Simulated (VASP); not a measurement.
# CsN (Fm-3m) in VASP: relaxation of cell and atoms with PBEsol

Aim: the relaxation of cell and atoms of CsN with PBEsol.

All numbers are computed with VASP 6.6.1; they aren't measurements. Logs are shortened: lines on timing, memory, paths and dates and some standing lists are left out, and cuts for length are marked.

## 1. The cell of the first run

Symmetry: Fm-3m, No. 225, cubic system. The conventional cell has a = 5.683 Å, b = 5.683 Å, c = 5.683 Å, α = 90.00°, β = 90.00°, γ = 90.00°. Within 3.7 Å of Cs (site symmetry m-3m) lie 6 N at 2.84 Å. N (site symmetry m-3m) has 6 Cs at 2.84 Å within 3.7 Å.

## 2. Relaxation of cell and atoms, PBEsol

Input file INCAR:

```
SYSTEM = CsN
PREC = Accurate
ENCUT = 600
EDIFF = 1E-7
ISMEAR = -1
SIGMA = 0.02
LREAL = .False.
LASPH = .True.
NELM = 120
ALGO = Normal
ISIF = 3
LWAVE = .False.
LCHARG = .False.
GGA = PS
IBRION = 2
NSW = 80
EDIFFG = -0.03
GGA_COMPAT = .False.
NELMIN = 4
```

Input file KPOINTS:

```
regular mesh
0
Gamma
  7 7 7
  0 0 0
```

Input file POSCAR:

```
CsN
1.0
    0.0000000000      2.8415269543      2.8415269543
    2.8415269543      0.0000000000      2.8415269543
    2.8415269543      2.8415269543      0.0000000000
Cs N
1 1
Direct
    0.0000000000      0.0000000000      0.0000000000
    0.5000000000      0.5000000000      0.5000000000
```

Potentials or basis: VASP PAW PBE potentials, release 64 (Cs_sv, N).

Started as:

```
$ cat potpaw_PBE.64/Cs_sv/POTCAR potpaw_PBE.64/N/POTCAR > POTCAR
$ mpirun -np 1 vasp_std > vasp.out
```

OUTCAR:

```text
SYSTEM = CsN
   PREC = Accurate
   ENCUT = 600
   EDIFF = 1E-7
   ISMEAR = -1
   LREAL = .False.
   LASPH = .True.
   NELM = 120
   ISIF = 3
   GGA = PS
   IBRION = 2
   NSW = 80
   EDIFFG = -0.03
   NELMIN = 4

 ion  position               nearest neighbor table
   1  0.000  0.000  0.000-
   2  0.500  0.500  0.500-

  LATTYP: Found a face centered cubic cell.
 ALAT       =     5.6830539086

  Lattice vectors:

 A1 = (   0.0000000000,   2.8415269543,   2.8415269543)
 A2 = (   2.8415269543,   0.0000000000,   2.8415269543)
 A3 = (   2.8415269543,   2.8415269543,   0.0000000000)

Analysis of symmetry for initial positions (statically):
=====================================================================
 Subroutine PRICEL returns:
 Original cell was already a primitive cell.

 Routine SETGRP: Setting up the symmetry group for a
 face centered cubic supercell.

 Subroutine GETGRP returns: Found 48 space group operations
 (whereof 48 operations were pure point group operations)
 out of a pool of 48 trial point group operations.

The static configuration has the point symmetry O_h .

Analysis of symmetry for dynamics (positions and initial velocities):
=====================================================================
 Subroutine PRICEL returns:
 Original cell was already a primitive cell.

 Routine SETGRP: Setting up the symmetry group for a
 face centered cubic supercell.

 Subroutine GETGRP returns: Found 48 space group operations
 (whereof 48 operations were pure point group operations)
 out of a pool of 48 trial point group operations.

The dynamic configuration has the point symmetry O_h .

 Subroutine INISYM returns: Found 48 space group operations
 (whereof 48 operations are pure point group operations),
 and found     1 'primitive' translations

----------------------------------------------------------------------------------------

                                     Primitive cell

  volume of cell :      45.8865

  direct lattice vectors                    reciprocal lattice vectors
     0.000000000  2.841526954  2.841526954    -0.175961730  0.175961730  0.175961730
     2.841526954  0.000000000  2.841526954     0.175961730 -0.175961730  0.175961730
     2.841526954  2.841526954  0.000000000     0.175961730  0.175961730 -0.175961730

  length of vectors
     4.018525957  4.018525957  4.018525957     0.304774657  0.304774657  0.304774657

  position of ions in fractional coordinates (direct lattice)
     0.000000000  0.000000000  0.000000000
     0.500000000  0.500000000  0.500000000

  ion indices of the primitive-cell ions
   primitive index   ion index
                 1           1
                 2           2

----------------------------------------------------------------------------------------

 KPOINTS: regular mesh

Automatic generation of k-mesh.
 Grid dimensions read from file:
 generate k-points for:    7    7    7

 Generating k-lattice:

  Cartesian coordinates                     Fractional coordinates (reciprocal lattice)
    -0.025137390  0.025137390  0.025137390     0.142857143  0.000000000  0.000000000
     0.025137390 -0.025137390  0.025137390     0.000000000  0.142857143  0.000000000
     0.025137390  0.025137390 -0.025137390     0.000000000  0.000000000  0.142857143

  Length of vectors
     0.043539237  0.043539237  0.043539237

  Shift w.r.t. Gamma in fractional coordinates (k-lattice)
     0.000000000  0.000000000  0.000000000

 Subroutine IBZKPT returns following result:
 ===========================================

 Found     20 irreducible k-points:

 Following reciprocal coordinates:
            Coordinates               Weight
  0.000000  0.000000  0.000000      1.000000
  0.142857  0.000000  0.000000      8.000000
  0.285714  0.000000  0.000000      8.000000
  0.428571  0.000000  0.000000      8.000000
  0.142857  0.142857  0.000000      6.000000
  0.285714  0.142857  0.000000     24.000000
[... 12 lines left out ...]
 -0.428571  0.428571  0.142857     24.000000
 -0.285714  0.428571  0.142857     24.000000
   k-points           NKPTS =     20   k-points in BZ     NKDIM =     20   number of bands    NBANDS=     11
   number of dos      NEDOS =    301   number of ions     NIONS =      2
   total plane-waves  NPLWV =  32768
   dimension x,y,z NGX =    32 NGY =   32 NGZ =   32
   dimension x,y,z NGXF=    64 NGYF=   64 NGZF=   64
   ions per type =               1   1
   NGX,Y,Z   is equivalent  to a cutoff of  13.24, 13.24, 13.24 a.u.
   NGXF,Y,Z  is equivalent  to a cutoff of  26.48, 26.48, 26.48 a.u.
 SYSTEM =  CsN
   PREC   = accura    normal or accurate (medium, high low for compatibility)
   ISTART =      0    job   : 0-new  1-cont  2-samecut
   ICHARG =      2    charge: 1-file 2-atom 10-const
   ISPIN  =      1    spin polarized calculation?
   LNONCOLLINEAR =      F non collinear calculations
   LSORBIT =      F    spin-orbit coupling
   LASPH  =      T    aspherical Exc in radial PAW
   ENCUT  =  600.0 eV  44.10 Ry    6.64 a.u.   8.03  8.03  8.03*2*pi/ulx,y,z
   NELM   =    120;   NELMIN=  4; NELMDL= -5     # of ELM steps
   EDIFF  = 0.1E-06   stopping-criterion for ELM
   LREAL  =      F    real-space projection
   EDIFFG = -.3E-01   stopping-criterion for IOM
   NSW    =     80    number of steps for IOM
   IBRION =      2    ionic relax: 0-MD 1-quasi-New 2-CG
   NFREE  =      1    steps in history (QN), initial steepest desc. (CG)
   ISIF   =      3    stress and relaxation
   ISYM   =      2    0-nonsym 1-usesym 2-fastsym
   POTIM  = 0.5000    time-step for ionic-motion
   TEBEG  =    0.0;   TEEND  =   0.0 temperature during run
   PSTRESS=    0.0 pullay stress
   NELECT =      14.0000    total number of electrons
   NUPDOWN=      -1.0000    fix difference up-down
   EMIN   =  10.00;   EMAX   =-10.00  energy-range for DOS
   EFERMI =   0.00;   METHOD = LEGACY
   ISMEAR =    -1;   SIGMA  =   0.02  broadening in eV -4-tet -1-fermi 0-gaus
   EFERMI_NEDOS =   21; number of points for ismear=-14 and -15
   IALGO  =     38    algorithm
   IMIX   =      4    mixing-type and parameters
     AMIX     =   0.40;   BMIX     =  1.00
     AMIX_MAG =   1.60;   BMIX_MAG =  1.00
  volume/ion in A,a.u.               =      22.94       154.83
  Fermi-wavevector in a.u.,A,eV,Ry     =   1.102104  2.082674 16.526075  1.214632
  Thomas-Fermi vector in A             =   2.238541
   LORBIT       =      0    0 simple, 1 ext, 2 COOP (PROOUT), +10 PAW based schemes
   GGA     = PS    functional components
   LHFCALC =     F    Hartree Fock is set to
   AEXX    =    0.0000 exact exchange contribution
   IVDW    =     0    specifies the selected vdW correction
   LEPSILON=     F    determine dielectric tensor
   LRPA    =     F    only Hartree local field effects (RPA)
 conjugate gradient relaxation of ions
 non-spin polarized calculation
  energy-cutoff  :      600.00
  volume of cell :       45.89
 maximum number of plane-waves:      1545
   NGX = 17   NGY = 17   NGZ = 17

--------------------------------------- Ionic step        1  -------------------------------------------

 number of electron      13.9999998 magnetization

 Free energy of the ion-electron system (eV)
  ---------------------------------------------------
  ext. energy  EPLUGINS =         0.00000000
  ---------------------------------------------------
  free energy    TOTEN  =        -6.17193328 eV

  energy without entropy =       -6.16925315  energy(sigma->0) =       -6.17059321

------------------------ aborting loop because EDIFF is reached ----------------------------------------

  FORCE on cell =-STRESS in cart. coord.  units (eV):
  Direction    XX          YY          ZZ          XY          YZ          ZX
  --------------------------------------------------------------------------------------
  -------------------------------------------------------------------------------------
  Total        0.1051373      0.1051373      0.1051373     -0.0000000     -0.0000000      0.0000000
  in kB        3.6709803      3.6709803      3.6709803     -0.0000000     -0.0000000      0.0000000
  external PRESSURE =       3.6709803 kB  Pullay stress =       0.0000000 kB

 VOLUME and BASIS-vectors are now :
 -----------------------------------------------------------------------------
  energy-cutoff  :      600.00
  volume of cell :       45.89
      direct lattice vectors                 reciprocal lattice vectors
     0.000000000  2.841526954  2.841526954    -0.175961730  0.175961730  0.175961730
     2.841526954  0.000000000  2.841526954     0.175961730 -0.175961730  0.175961730
     2.841526954  2.841526954  0.000000000     0.175961730  0.175961730 -0.175961730

 POSITION                                       TOTAL-FORCE (eV/Angst)
 -----------------------------------------------------------------------------------
      0.00000      0.00000      0.00000         0.000000      0.000000      0.000000
      2.84153      2.84153      2.84153         0.000000      0.000000     -0.000000
 -----------------------------------------------------------------------------------
    total drift:                                0.000000     -0.000000     -0.000000

  FREE ENERGIE OF THE ION-ELECTRON SYSTEM (eV)
  ---------------------------------------------------
  free  energy   TOTEN  =        -6.1719332768 eV

  energy  without entropy=       -6.1692531465  energy(sigma->0) =       -6.17059321

--------------------------------------- Ionic step        2  -------------------------------------------

 number of electron      13.9999998 magnetization

 Free energy of the ion-electron system (eV)
  ---------------------------------------------------
  ext. energy  EPLUGINS =         0.00000000
  ---------------------------------------------------
  free energy    TOTEN  =        -6.17246536 eV

  energy without entropy =       -6.16981057  energy(sigma->0) =       -6.17113797

 E-fermi :   1.7943     XC(G=0):  -9.7140

 val. band max:        1.7337821722   @ k =   0.4286   0.2857   0.0000
 cond. band min:       1.8298859006   @ k =   0.4286   0.2857   0.0000
 fundamental gap:      0.0961037284
 Fermi energy:         1.7943080962

 k-point     1 :       0.0000    0.0000    0.0000
  band No.  band energies     occupation
      1     -18.9297      2.00000
      2      -9.6866      2.00000
      3      -4.8296      2.00000
      4      -4.8296      2.00000
      5      -4.8296      2.00000
      6       1.8482      0.12653
      7       1.8482      0.12653
      8       1.8482      0.12653
      9       6.9616      0.00000
     10       7.7200      0.00000
     11       7.7200      0.00000

 k-point     2 :       0.1429    0.0000    0.0000
  band No.  band energies     occupation
      1     -18.8613      2.00000
      2      -9.8855      2.00000
      3      -4.8453      2.00000
      4      -4.8453      2.00000
      5      -4.8420      2.00000
      6       1.4893      2.00000
      7       1.5910      1.99992
      8       1.5910      1.99992
      9       7.4107      0.00000
     10       7.7979      0.00000
     11       8.1045      0.00000

 k-point     3 :       0.2857    0.0000    0.0000
  band No.  band energies     occupation
      1     -18.6996      2.00000
      2     -10.3286      2.00000
      3      -4.8776      2.00000
      4      -4.8776      2.00000
      5      -4.8720      2.00000
      6       0.8479      2.00000
      7       1.0839      2.00000
      8       1.0839      2.00000
      9       7.4303      0.00000
     10       9.1324      0.00000
     11       9.1324      0.00000
[... 211 lines left out ...]
 k-point    19 :      -0.4286    0.4286    0.1429
  band No.  band energies     occupation
      1     -18.4559      2.00000
      2     -10.2416      2.00000
      3      -6.4441      2.00000
      4      -5.8774      2.00000
      5      -5.1173      2.00000
      6       1.3387      2.00000
      7       2.2545      0.00000
      8       2.3029      0.00000
      9       5.9470      0.00000
     10       9.6526      0.00000
     11      10.3905      0.00000

 k-point    20 :      -0.2857    0.4286    0.1429
  band No.  band energies     occupation
      1     -18.4409      2.00000
      2     -10.3314      2.00000
      3      -6.3881      2.00000
      4      -5.9900      2.00000
      5      -4.8564      2.00000
      6       0.8807      2.00000
      7       2.0804      0.00000
      8       2.4282      0.00000
      9       7.1230      0.00000
     10       8.2833      0.00000
     11      10.6790      0.00000

------------------------ aborting loop because EDIFF is reached ----------------------------------------

  FORCE on cell =-STRESS in cart. coord.  units (eV):
  Direction    XX          YY          ZZ          XY          YZ          ZX
  --------------------------------------------------------------------------------------
  -------------------------------------------------------------------------------------
  Total        0.0351574      0.0351574      0.0351574     -0.0000000      0.0000000      0.0000000
  in kB        1.2182649      1.2182649      1.2182649     -0.0000000      0.0000000      0.0000000
  external PRESSURE =       1.2182649 kB  Pullay stress =       0.0000000 kB

 VOLUME and BASIS-vectors are now :
 -----------------------------------------------------------------------------
  energy-cutoff  :      600.00
  volume of cell :       46.24
      direct lattice vectors                 reciprocal lattice vectors
    -0.000000000  2.848733212  2.848733212    -0.175516611  0.175516611  0.175516611
     2.848733212 -0.000000000  2.848733212     0.175516611 -0.175516611  0.175516611
     2.848733212  2.848733212 -0.000000000     0.175516611  0.175516611 -0.175516611

 POSITION                                       TOTAL-FORCE (eV/Angst)
 -----------------------------------------------------------------------------------
      2.84873      2.84873     -0.00000         0.000000     -0.000000     -0.000000
      2.84873      2.84873      2.84873        -0.000000      0.000000      0.000000
 -----------------------------------------------------------------------------------
    total drift:                                0.000000     -0.000000      0.000000

  FREE ENERGIE OF THE ION-ELECTRON SYSTEM (eV)
  ---------------------------------------------------
  free  energy   TOTEN  =        -6.1724653630 eV

  energy  without entropy=       -6.1698105750  energy(sigma->0) =       -6.17113797

 reached required accuracy - stopping structural energy minimisation
```

Wall time 31 s (1 thread of Intel Xeon 8481C, shared host); peak memory 0.19 GiB.

Results:

```yaml
Free_energy: -6.1725 eV
Relaxed_volume: 23.12 Å³/atom
Relaxed_cell: a = 4.029 Å, b = 4.029 Å, c = 4.029 Å, α = 60.00°, β = 60.00°, γ = 60.00°
Space_group_after_relaxing_to_0.1_Å: Fm-3m (No. 225)
Energy_gained_by_relaxing: 0.3 meV/atom
Ionic_steps: 2
Pressure_after_relaxing: 0.1 GPa
Band_gap_on_the_k_mesh: zero (bands 7 and 8 overlap by 1.53 eV)
```

The path:
```csv
step,energy change (eV),largest force (eV/Å),pressure (GPa),volume (Å³)
1,0.0000,0.0000,0.37,45.89
2,-0.0005,0.0000,0.12,46.24
```

Final structure:
```
CELL_PARAMETERS angstrom
0.00000 2.84873 2.84873
2.84873 0.00000 2.84873
2.84873 2.84873 0.00000
ATOMIC_POSITIONS crystal
Cs 0.00000 0.00000 0.00000
N 0.50000 0.50000 0.50000
```

Levels at points of the mesh, in eV from the Fermi level:
```tsv
k point	band 5	band 6	band 7	band 8	band 9	band 10
(0.00, 0.00, 0.00)	-6.62	0.05	0.05	0.05	5.17	5.93
```

Caveat: the PAW data sets were made with another functional, which shifts forces and pressure a little; spin-orbit coupling is left out, which moves the levels of the heavy elements.

The gap in the log of VASP goes by the Fermi energy; the results here count the filled bands.